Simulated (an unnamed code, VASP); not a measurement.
Ga: VASP beside the unnamed code

The input INCAR:

```
PREC     = Accurate       # precision mode
ENCUT    = 520            # plane-wave cutoff, eV
EDIFF    = 1E-6           # SCF threshold, eV
ISMEAR   = 0              # smearing method
SIGMA    = 0.1            # smearing width, eV
LREAL    = False          # projectors in reciprocal space
LASPH    = True           # aspherical terms in the spheres
NELM     = 100            # most SCF steps
ALGO     = Fast           # electronic algorithm
ISIF     = 2              # what is computed and relaxed
LWAVE    = False          # write WAVECAR
LCHARG   = True           # write CHGCAR
GGA      = PS             # functional
LELF     = True           # ELF
LVHAR    = True         
NBANDS   = 20             # bands
```

Contents of KPOINTS:

```
Automatic mesh
0
Gamma
  10 10 8
```

The input POSCAR:

```
Ga
1.0
    1.4500000000     -4.0650000000      0.0000000000
    1.4500000000      4.0650000000      0.0000000000
    0.0000000000      0.0000000000      3.1700000000
Ga
2
Direct
    0.1330000000      0.8670000000      0.7500000000
    0.8670000000      0.1330000000      0.2500000000
```

File input.yaml:

```yaml
crystal:
  lattice:
    - [1.45, -4.065, 0.0]
    - [1.45, 4.065, 0.0]
    - [0.0, 0.0, 3.17]
  atoms:
    - { symbol: Ga, position: [0.133, 0.867, 0.75] }
    - { symbol: Ga, position: [0.867, 0.133, 0.25] }
kpoints:
  mp_grid: { grid: [10, 10, 8] }
scf:
  occupations: { method: gaussian, width: 0.1 }
hamiltonian:
  xc: pbesol
  pseudopotentials: { kind: all_electron, lapw: { basis_error: 0.001 } }
output:
  forces: true
  stress: true
  eigenvalues: true
```

Alike in both runs: task single point; functional PBEsol; k mesh 10 × 10 × 8; occupations gaussian, width 0.1 eV; no spin polarisation.

```csv
,VASP,unnamed code
version,VASP 6.6.1,unnamed code
potentials or method,"VASP PAW PBE potentials, release 64 (Ga_d), cutoff 520 eV","all-electron LAPW, scalar-relativistic"
```

|  | VASP | unnamed code | unnamed code less VASP |
| --- | --- | --- | --- |
| gap on the k mesh at the Fermi level (eV) | none | none | - |
| pressure (GPa) | -2.1 | -2.1 | +0.01 |
| traceless stress, the component that is largest in VASP (GPa) | -1.64 | -1.64 | -0.003 |
| rms of the force components (eV/Å) | 0.122 | 0.122 | -0.0005 |

VASP's potentials were made for PBE, not for PBEsol. Atom by atom the forces differ by 0.000 eV/Å (rms over components). A gap of «none» marks a metal or a gap that the smearing closes. The unnamed code ran all-electron here, and VASP with PAW potentials.

Time and hardware:

|  | VASP | unnamed code |
| --- | --- | --- |
| wall time | not given | 36 s |
| run on | 1 core | 1 thread |
| processor | Intel Xeon 8259CL | Intel Xeon Platinum 8488C (Sapphire Rapids) |
| launch command | `mpirun -np 1 vasp_std > vasp.out` | `dft run input.yaml --threads 1 --pin off --max-ram 3072MiB --backend cpu --events-out ev --progress --plain --runs-dir out` |

Each time is that of a single run on a host shared with other jobs, which can slow it. A time includes anything else that the run computed. The unnamed code was a development build. These times show the scale of the cost.
